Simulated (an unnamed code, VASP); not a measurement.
One calculation of W, two programs

File INCAR:

```
PREC     = Accurate       # precision mode
ENCUT    = 520            # plane-wave cutoff, eV
EDIFF    = 1E-6           # SCF threshold, eV
ISMEAR   = 0              # smearing method
SIGMA    = 0.15           # smearing width, eV
LREAL    = False          # projectors in reciprocal space
LASPH    = True           # aspherical terms in the spheres
NELM     = 80             # most SCF steps
ALGO     = Fast           # electronic algorithm
ISIF     = 2              # what is computed and relaxed
LWAVE    = False          # write WAVECAR
LCHARG   = True           # write CHGCAR
LELF     = True           # ELF
LVHAR    = True         
NBANDS   = 13             # bands
```

Contents of KPOINTS:

```
Automatic mesh
0
Gamma
  20 20 20
```

Contents of POSCAR:

```
W
1.0
   -1.7092050552      1.5994395929      1.5994395929
    1.5994395929     -1.7092050552      1.5994395929
    1.5994395929      1.5994395929     -1.7092050552
W
1
Direct
    0.0000000000      0.0000000000      0.0000000000
```

Input for the unnamed code:

```yaml
crystal:
  lattice:
    - [-1.7092050552, 1.5994395929, 1.5994395929]
    - [1.5994395929, -1.7092050552, 1.5994395929]
    - [1.5994395929, 1.5994395929, -1.7092050552]
  atoms:
    - { symbol: W, position: [0.0, 0.0, 0.0] }
basis:
  ecutwfc: 420
kpoints:
  mp_grid: { grid: [20, 20, 20] }
hamiltonian:
  xc: lda
  pseudopotentials: { kind: paw, paw: { folder: soft_1 } }
scf:
  occupations: { method: gaussian, width: 0.15 }
output:
  forces: true
  stress: true
  eigenvalues: true
```

Change from the starting cell: equal engineering shear yz, xz and xy -0.0700, equal normal strain along x, y and z +0.0200.

Alike in both runs: task single point; functional LDA; k mesh 20 × 20 × 20; occupations gaussian, width 0.15 eV; no spin polarisation.

|  | VASP | unnamed code |
| --- | --- | --- |
| version | VASP 6.6.1 | unnamed code |
| potentials or method | VASP PAW LDA potentials, release 64 (W_sv) | scalar-relativistic, plane waves, PAW |
| plane-wave cutoff (eV) | 520 | 420 |
| valence electrons in the cell | 14 | 14 |

|  | VASP | unnamed code | unnamed code less VASP |
| --- | --- | --- | --- |
| gap on the k mesh at the Fermi level (eV) | none | none | - |
| pressure (GPa) | -12.3 | -13.9 | -1.63 |
| traceless stress, the component that is largest in VASP (GPa) | 11.63 | 11.36 | -0.266 |

The unnamed code warns that its potentials were made for another functional, while VASP's fit it. LDA's correlation is that of Perdew and Zunger in VASP and of Perdew and Wang (1992) in the unnamed code. A gap of «none» marks a metal or a gap that the smearing closes.

Spin-orbit coupling is off throughout.

How long it took:

- unnamed code: 9.2 s of wall time on 1 thread of an Arm Neoverse V1, started by `dft run input.yaml --threads 1 --pin off --max-ram 2048MiB --backend cpu --events-out ev --progress --plain --runs-dir out`.

Each time is that of a single run on a host shared with other jobs, which can slow it. A run may also have computed things that aren't shown. The unnamed code was a development build. These times show the scale of the cost.
